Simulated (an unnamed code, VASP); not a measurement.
## One calculation of Zn3Se2, two programs

```
Zn Se
1.0
     4.06690    0.00000    0.00000
    -2.03345    3.52204    0.00000
     0.00000    0.00000   10.00839
Zn Se
3 2
Direct
  0.00000 0.00000 0.00000
  0.33333 0.66667 0.59450
  0.66667 0.33333 0.40550
  0.33333 0.66667 0.32875
  0.66667 0.33333 0.67125
```

Alike in both runs: functional PBE; k mesh 6 × 6 × 4; occupations gaussian, width 0.1 eV; no spin polarisation.

The unnamed code relaxed the structure, and its values are those at the end. VASP's run is a single point on that final structure, the one shown.

|  | VASP | unnamed code |
| --- | --- | --- |
| version | VASP 6.6.1 | unnamed code |
| potentials or method | VASP PAW PBE potentials, release 64 (Zn, Se) | scalar-relativistic, plane waves, PAW |
| plane-wave cutoff (eV) | 520 | 420 |
| valence electrons in the cell | 48 | 68 |

|  | VASP | unnamed code | unnamed code less VASP |
| --- | --- | --- | --- |
| gap on the k mesh at the Fermi level (eV) | 1.05 | 1.05 | 0.000 |
| least direct gap on the mesh (eV) | 1.60 | 1.60 | +0.004 |
| pressure (GPa) | 0.1 | 0.0 | -0.13 |
| rms of the force components (eV/Å) | 0.013 | 0.003 | -0.0096 |

With one functional, cell and mesh, what is left measures potentials, basis and numerics. VASP's potentials hold 48 valence electrons a cell and the unnamed code's 68, so a difference there can come from the potentials and not from the codes.

How long it took:

|  | unnamed code | VASP |
| --- | --- | --- |
| wall time | 132 s | not given |
| run on | 1 thread | 1 core |
| processor | Intel Xeon Platinum 8375C (Ice Lake) | Intel Xeon 6975P-C (Granite Rapids) |
| launch command | `dft run input.yaml --threads 1 --pin off --max-ram 2560MiB --backend cpu --events-out ev --progress --plain --runs-dir out` | `mpirun -np 1 vasp_std > vasp.out` |

Each time is that of a single run on a shared host, so it is rough. The unnamed code's time covers its whole relaxation, of 18 steps. The unnamed code was a development build. These times show the scale of the cost.
